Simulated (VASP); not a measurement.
# Na3Nb (Pm-3m) in VASP: relaxation of cell and atoms with PBE

Aim: the relaxation of cell and atoms of Na3Nb with PBE.

Everything below comes from runs of VASP 6.6.1. Logs are shortened: lines on timing, memory, paths and dates and some standing lists are left out, and cuts for length are marked.

### Step 1. The cell of the first run

Symmetry: Pm-3m, No. 221, cubic system. The conventional cell has a = 4.726 Å, b = 4.726 Å, c = 4.726 Å, α = 90.00°, β = 90.00°, γ = 90.00°. Na (site symmetry 4/mmm) has 8 Na at 3.34 Å and 4 Nb at 3.34 Å within 4.4 Å. Nb (site symmetry m-3m) has 12 Na at 3.34 Å within 4.4 Å.

### Step 2. Relaxation of cell and atoms, PBE

File INCAR:

```
SYSTEM = Na3Nb
PREC = Accurate
ENCUT = 600
EDIFF = 1E-6
ISMEAR = 0
SIGMA = 0.1
LREAL = .FALSE.
LASPH = .TRUE.
NELM = 60
ALGO = Fast
ISIF = 3
LWAVE = .FALSE.
LCHARG = .FALSE.
GGA = PE
IBRION = 2
NSW = 100
EDIFFG = -0.01
```

File KPOINTS:

```
Automatic mesh
0
G
  10 10 10
  0 0 0
```

File POSCAR:

```
Na3Nb
1.0
    4.7260294868      0.0000000000      0.0000000000
    0.0000000000      4.7260294868      0.0000000000
    0.0000000000      0.0000000000      4.7260294868
Na Nb
3 1
Direct
    0.0000000000      0.5000000000      0.5000000000
    0.5000000000      0.0000000000      0.5000000000
    0.5000000000      0.5000000000      0.0000000000
    0.0000000000      0.0000000000      0.0000000000
```

Potentials or basis: VASP PAW PBE potentials, release 64 (Na_pv, Nb_sv).

The run is started by

```
cat potpaw_PBE.64/Na_pv/POTCAR potpaw_PBE.64/Nb_sv/POTCAR > POTCAR
mpirun -np 1 vasp_std > vasp.out
```

OUTCAR:

```text
SYSTEM = Na3Nb
   PREC = Accurate
   ENCUT = 600
   EDIFF = 1E-6
   ISMEAR = 0
   LREAL = .FALSE.
   LASPH = .TRUE.
   NELM = 60
   ISIF = 3
   GGA = PE
   IBRION = 2
   NSW = 100
   EDIFFG = -0.01

 ion  position               nearest neighbor table
   1  0.000  0.500  0.500-
   2  0.500  0.000  0.500-
   3  0.500  0.500  0.000-
   4  0.000  0.000  0.000-

  LATTYP: Found a simple cubic cell.
 ALAT       =     4.7260294868

  Lattice vectors:

 A1 = (   4.7260294868,   0.0000000000,   0.0000000000)
 A2 = (   0.0000000000,   4.7260294868,   0.0000000000)
 A3 = (   0.0000000000,   0.0000000000,   4.7260294868)

Analysis of symmetry for initial positions (statically):
=====================================================================
 Subroutine PRICEL returns:
 Original cell was already a primitive cell.

 Routine SETGRP: Setting up the symmetry group for a
 simple cubic supercell.

 Subroutine GETGRP returns: Found 48 space group operations
 (whereof 48 operations were pure point group operations)
 out of a pool of 48 trial point group operations.

The static configuration has the point symmetry O_h .

Analysis of symmetry for dynamics (positions and initial velocities):
=====================================================================
 Subroutine PRICEL returns:
 Original cell was already a primitive cell.

 Routine SETGRP: Setting up the symmetry group for a
 simple cubic supercell.

 Subroutine GETGRP returns: Found 48 space group operations
 (whereof 48 operations were pure point group operations)
 out of a pool of 48 trial point group operations.

The dynamic configuration has the point symmetry O_h .

 Subroutine INISYM returns: Found 48 space group operations
 (whereof 48 operations are pure point group operations),
 and found     1 'primitive' translations

----------------------------------------------------------------------------------------

                                     Primitive cell

  volume of cell :     105.5575

  direct lattice vectors                    reciprocal lattice vectors
     4.726029487  0.000000000  0.000000000     0.211594109  0.000000000  0.000000000
     0.000000000  4.726029487  0.000000000     0.000000000  0.211594109  0.000000000
     0.000000000  0.000000000  4.726029487     0.000000000  0.000000000  0.211594109

  length of vectors
     4.726029487  4.726029487  4.726029487     0.211594109  0.211594109  0.211594109

  position of ions in fractional coordinates (direct lattice)
     0.000000000  0.500000000  0.500000000
     0.500000000  0.000000000  0.500000000
     0.500000000  0.500000000  0.000000000
     0.000000000  0.000000000  0.000000000

  ion indices of the primitive-cell ions
   primitive index   ion index
                 1           1
                 2           2
                 3           3
                 4           4

----------------------------------------------------------------------------------------

 KPOINTS: Automatic mesh

Automatic generation of k-mesh.
 Grid dimensions read from file:
 generate k-points for:   10   10   10

 Generating k-lattice:

  Cartesian coordinates                     Fractional coordinates (reciprocal lattice)
     0.021159411  0.000000000  0.000000000     0.100000000  0.000000000  0.000000000
     0.000000000  0.021159411  0.000000000     0.000000000  0.100000000  0.000000000
     0.000000000  0.000000000  0.021159411     0.000000000  0.000000000  0.100000000

  Length of vectors
     0.021159411  0.021159411  0.021159411

  Shift w.r.t. Gamma in fractional coordinates (k-lattice)
     0.000000000  0.000000000  0.000000000

 Subroutine IBZKPT returns following result:
 ===========================================

 Found     56 irreducible k-points:

 Following reciprocal coordinates:
            Coordinates               Weight
  0.000000  0.000000  0.000000      1.000000
  0.100000  0.000000  0.000000      6.000000
  0.200000  0.000000  0.000000      6.000000
  0.300000  0.000000  0.000000      6.000000
  0.400000  0.000000  0.000000      6.000000
  0.500000  0.000000  0.000000      3.000000
[... 16 lines left out ...]
  0.200000  0.100000  0.100000     24.000000
  0.300000  0.100000  0.100000     24.000000
 [... further k-points ...]
   k-points           NKPTS =     56   k-points in BZ     NKDIM =     56   number of bands    NBANDS=     21
   number of dos      NEDOS =    301   number of ions     NIONS =      4
   total plane-waves  NPLWV =  64000
   dimension x,y,z NGX =    40 NGY =   40 NGZ =   40
   dimension x,y,z NGXF=    80 NGYF=   80 NGZF=   80
   ions per type =               3   1
   NGX,Y,Z   is equivalent  to a cutoff of  14.07, 14.07, 14.07 a.u.
   NGXF,Y,Z  is equivalent  to a cutoff of  28.14, 28.14, 28.14 a.u.
 SYSTEM =  Na3Nb
   PREC   = accura    normal or accurate (medium, high low for compatibility)
   ISTART =      0    job   : 0-new  1-cont  2-samecut
   ICHARG =      2    charge: 1-file 2-atom 10-const
   ISPIN  =      1    spin polarized calculation?
   LNONCOLLINEAR =      F non collinear calculations
   LSORBIT =      F    spin-orbit coupling
   LASPH  =      T    aspherical Exc in radial PAW
   ENCUT  =  600.0 eV  44.10 Ry    6.64 a.u.   9.44  9.44  9.44*2*pi/ulx,y,z
   NELM   =     60;   NELMIN=  2; NELMDL= -5     # of ELM steps
   EDIFF  = 0.1E-05   stopping-criterion for ELM
   LREAL  =      F    real-space projection
   EDIFFG = -.1E-01   stopping-criterion for IOM
   NSW    =    100    number of steps for IOM
   IBRION =      2    ionic relax: 0-MD 1-quasi-New 2-CG
   NFREE  =      1    steps in history (QN), initial steepest desc. (CG)
   ISIF   =      3    stress and relaxation
   ISYM   =      2    0-nonsym 1-usesym 2-fastsym
   POTIM  = 0.5000    time-step for ionic-motion
   TEBEG  =    0.0;   TEEND  =   0.0 temperature during run
   PSTRESS=    0.0 pullay stress
   NELECT =      34.0000    total number of electrons
   NUPDOWN=      -1.0000    fix difference up-down
   EMIN   =  10.00;   EMAX   =-10.00  energy-range for DOS
   EFERMI =   0.00;   METHOD = LEGACY
   ISMEAR =     0;   SIGMA  =   0.10  broadening in eV -4-tet -1-fermi 0-gaus
   EFERMI_NEDOS =   21; number of points for ismear=-14 and -15
   IALGO  =     68    algorithm
   IMIX   =      4    mixing-type and parameters
     AMIX     =   0.40;   BMIX     =  1.00
     AMIX_MAG =   1.60;   BMIX_MAG =  1.00
  volume/ion in A,a.u.               =      26.39       178.08
  Fermi-wavevector in a.u.,A,eV,Ry     =   1.122203  2.120656 17.134351  1.259339
  Thomas-Fermi vector in A             =   2.258861
   LORBIT       =      0    0 simple, 1 ext, 2 COOP (PROOUT), +10 PAW based schemes
   GGA     = PE    functional components
   LHFCALC =     F    Hartree Fock is set to
   AEXX    =    0.0000 exact exchange contribution
   IVDW    =     0    specifies the selected vdW correction
   LEPSILON=     F    determine dielectric tensor
   LRPA    =     F    only Hartree local field effects (RPA)
 conjugate gradient relaxation of ions
 non-spin polarized calculation
 RMM-DIIS sequential band-by-band and
 Gauss-broadening in eV      SIGMA  =   0.10
  energy-cutoff  :      600.00
  volume of cell :      105.56
 maximum number of plane-waves:      3575
 NGX is ok and might be reduce to    40

--------------------------------------- Ionic step        1  -------------------------------------------

 number of electron      33.9999987 magnetization

 Free energy of the ion-electron system (eV)
  ---------------------------------------------------
  ext. energy  EPLUGINS =         0.00000000
  ---------------------------------------------------
  free energy    TOTEN  =        -9.42904594 eV

  energy without entropy =       -9.38615249  energy(sigma->0) =       -9.40759922

------------------------ aborting loop because EDIFF is reached ----------------------------------------

  FORCE on cell =-STRESS in cart. coord.  units (eV):
  Direction    XX          YY          ZZ          XY          YZ          ZX
  --------------------------------------------------------------------------------------
  -------------------------------------------------------------------------------------
  Total        0.1068314      0.1068314      0.1068314     -0.0000000      0.0000000     -0.0000000
  in kB        1.6215119      1.6215119      1.6215119     -0.0000000      0.0000000     -0.0000000
  external PRESSURE =       1.6215119 kB  Pullay stress =       0.0000000 kB

 VOLUME and BASIS-vectors are now :
 -----------------------------------------------------------------------------
  energy-cutoff  :      600.00
  volume of cell :      105.56
      direct lattice vectors                 reciprocal lattice vectors
     4.726029487  0.000000000  0.000000000     0.211594109  0.000000000  0.000000000
     0.000000000  4.726029487  0.000000000     0.000000000  0.211594109  0.000000000
     0.000000000  0.000000000  4.726029487     0.000000000  0.000000000  0.211594109

 POSITION                                       TOTAL-FORCE (eV/Angst)
 -----------------------------------------------------------------------------------
      0.00000      2.36301      2.36301         0.000000      0.000000      0.000000
      2.36301      0.00000      2.36301         0.000000      0.000000      0.000000
      2.36301      2.36301      0.00000         0.000000      0.000000      0.000000
      0.00000      0.00000      0.00000         0.000000      0.000000      0.000000
 -----------------------------------------------------------------------------------
    total drift:                               -0.000000      0.000000     -0.000000

  FREE ENERGIE OF THE ION-ELECTRON SYSTEM (eV)
  ---------------------------------------------------
  free  energy   TOTEN  =        -9.4290459400 eV

  energy  without entropy=       -9.3861524930  energy(sigma->0) =       -9.40759922

--------------------------------------- Ionic step        2  -------------------------------------------

 number of electron      33.9999987 magnetization

 Free energy of the ion-electron system (eV)
  ---------------------------------------------------
  ext. energy  EPLUGINS =         0.00000000
  ---------------------------------------------------
  free energy    TOTEN  =        -9.42934015 eV

  energy without entropy =       -9.38627207  energy(sigma->0) =       -9.40780611

 E-fermi :   2.3315     XC(G=0):  -8.2745

 val. band max:        2.3286385243   @ k =   0.5000   0.3000   0.3000
 cond. band min:       2.3328628909   @ k =   0.5000   0.1000   0.0000
 fundamental gap:      0.0042243667
 Fermi energy:         2.3315128540

 k-point     1 :       0.0000    0.0000    0.0000
  band No.  band energies     occupation
      1     -52.9609      2.00000
      2     -28.9965      2.00000
      3     -28.9965      2.00000
      4     -28.9965      2.00000
      5     -21.5200      2.00000
      6     -21.5200      2.00000
[... 13 lines left out ...]
     20       5.0011      0.00000
     21       5.0016      0.00000

 k-point     2 :       0.1000    0.0000    0.0000
  band No.  band energies     occupation
      1     -52.9609      2.00000
      2     -28.9967      2.00000
      3     -28.9964      2.00000
      4     -28.9964      2.00000
      5     -21.5192      2.00000
      6     -21.5192      2.00000
[... 13 lines left out ...]
     20       4.3682      0.00000
     21       5.1046      0.00000
[... 487 lines left out ...]
      5     -21.5241      2.00000
      6     -21.5123      2.00000
[... 13 lines left out ...]
     20       3.7913      0.00000
     21       4.8497      0.00000

 k-point    24 :       0.3000    0.1000    0.1000
  band No.  band energies     occupation
      1     -52.9609      2.00000
      2     -28.9983      2.00000
      3     -28.9965      2.00000
      4     -28.9964      2.00000
      5     -21.5237      2.00000
      6     -21.5096      2.00000
[... 13 lines left out ...]
     20       3.3384      0.00000
     21       5.1262      0.00000

 [... further k-points ...]

------------------------ aborting loop because EDIFF is reached ----------------------------------------

  FORCE on cell =-STRESS in cart. coord.  units (eV):
  Direction    XX          YY          ZZ          XY          YZ          ZX
  --------------------------------------------------------------------------------------
  -------------------------------------------------------------------------------------
  Total        0.0199974      0.0199974      0.0199974      0.0000000     -0.0000000      0.0000000
  in kB        0.3023550      0.3023550      0.3023550      0.0000000     -0.0000000      0.0000000
  external PRESSURE =       0.3023550 kB  Pullay stress =       0.0000000 kB

 VOLUME and BASIS-vectors are now :
 -----------------------------------------------------------------------------
  energy-cutoff  :      600.00
  volume of cell :      105.97
      direct lattice vectors                 reciprocal lattice vectors
     4.732118774  0.000000000 -0.000000000     0.211321830  0.000000000 -0.000000000
    -0.000000000  4.732118774  0.000000000    -0.000000000  0.211321830 -0.000000000
     0.000000000  0.000000000  4.732118774     0.000000000 -0.000000000  0.211321830

 POSITION                                       TOTAL-FORCE (eV/Angst)
 -----------------------------------------------------------------------------------
     -0.00000      2.36606      2.36606        -0.000000     -0.000000      0.000000
      2.36606      0.00000      2.36606         0.000000     -0.000000      0.000000
      2.36606      2.36606      0.00000         0.000000      0.000000      0.000000
      0.00000      0.00000      0.00000         0.000000      0.000000      0.000000
 -----------------------------------------------------------------------------------
    total drift:                               -0.000000      0.000000     -0.000000

  FREE ENERGIE OF THE ION-ELECTRON SYSTEM (eV)
  ---------------------------------------------------
  free  energy   TOTEN  =        -9.4293401513 eV

  energy  without entropy=       -9.3862720678  energy(sigma->0) =       -9.40780611

 reached required accuracy - stopping structural energy minimisation
```

It took 4.2 min on 1 thread of Intel Xeon 6975P-C (Granite Rapids), shared host; peak memory 0.33 GiB.

Results:

```yaml
Free_energy: -9.4293 eV
Relaxed_volume: 26.49 Å³/atom
Relaxed_cell: a = 4.732 Å, b = 4.732 Å, c = 4.732 Å, α = 90.00°, β = 90.00°, γ = 90.00°
Space_group_after_relaxing_to_0.1_Å: Pm-3m (No. 221)
Energy_gained_by_relaxing: 0.1 meV/atom
Ionic_steps: 2
Pressure_after_relaxing: 0.0 GPa
Band_gap_on_the_k_mesh: zero (bands 17 and 18 overlap by 0.85 eV)
```

The path:
```tsv
step	energy change (eV)	largest force (eV/Å)	pressure (GPa)	volume (Å³)
1	0.0000	0.0000	0.16	105.56
2	-0.0003	0.0000	0.03	105.97
```

Final structure:
```
Na Nb
1.0
     4.73212    0.00000    0.00000
     0.00000    4.73212    0.00000
     0.00000    0.00000    4.73212
Na Nb
3 1
Direct
  0.00000 0.50000 0.50000
  0.50000 0.00000 0.50000
  0.50000 0.50000 0.00000
  0.00000 0.00000 0.00000
```
